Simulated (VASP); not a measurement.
Write the native input for VASP 6.6.1 that does the following.

| Property | Result |
| --- | --- |
| Task | relaxation of cell and atoms |
| Functional | PBE |
| Potentials or basis | VASP PAW PBE potentials, release 64 (Co, Si) |
| Cutoff | 600 eV |
| k mesh | 6 × 6 × 14 |
| Occupations | gaussian, width 0.1 eV |
| Spin | no spin polarisation |
| Dipole correction | no |
| Further INCAR settings | ALGO = Normal; EDIFF = 1e-07; IBRION = 2; EDIFFG = -0.01; NSW = 100; ISIF = 3 |

The structure of CoSi3 lies in POSCAR:

```
CoSi3
1.0
    7.4251908422      0.0000000000      0.0000000000
   -3.7125954211      6.4304038973      0.0000000000
    0.0000000000      0.0000000000      2.6282433706
Co Si
2 6
Direct
    0.3333333333      0.6666666667      0.0000000000
    0.6666666667      0.3333333333      0.0000000000
    0.8140430811      0.1859569189      0.5000000000
    0.8140430811      0.6280861622      0.5000000000
    0.3719138378      0.1859569189      0.5000000000
    0.1859569189      0.8140430811      0.5000000000
    0.1859569189      0.3719138378      0.5000000000
    0.6280861622      0.8140430811      0.5000000000
```

The cell was built from a structure type or drawn by symmetry, and may not be a known phase.

One way to write it, as run:

INCAR

```
SYSTEM = CoSi3
  PREC = Accurate
  ENCUT = 600
  EDIFF = 1E-7
  ISMEAR = 0
  SIGMA = 0.1
  LREAL = .False.
  LASPH = .True.
  NELM = 120
  ALGO = Normal
  ISIF = 3
  LWAVE = .False.
  LCHARG = .False.
  GGA = PE
  IBRION = 2
  NSW = 100
  EDIFFG = -0.01
  GGA_COMPAT = .False.
  NELMIN = 4
```

KPOINTS

```
regular mesh
0
Gamma
  6 6 14
  0 0 0
```

Potentials or basis: VASP PAW PBE potentials, release 64 (Co, Si).

The run is started by

```sh
$ cat potpaw_PBE.64/Co/POTCAR potpaw_PBE.64/Si/POTCAR > POTCAR
$ mpirun -np 1 vasp_std > vasp.out
```

It gave:

The relaxed volume is 15.64 Å³/atom, the relaxed cell is a = 7.450 Å, b = 7.450 Å, c = 2.603 Å, α = 90.00°, β = 90.00°, γ = 120.00° and the space group after relaxing (to 0.1 Å) is P6/mmm (No. 191). The energy gained by relaxing is 1.3 meV/atom and the ionic steps are 7. The pressure after relaxing is 0.0 GPa and the largest force after relaxing is 0.005 eV/Å. The band gap on the k mesh is zero (bands 21 and 22 overlap by 1.83 eV).

Caveat: the run has no spin polarisation.

Wall time 9.5 min on 1 thread of Intel(R) Xeon(R) 6975P-C (Granite Rapids), on a shared host, peak memory 0.42 GiB.
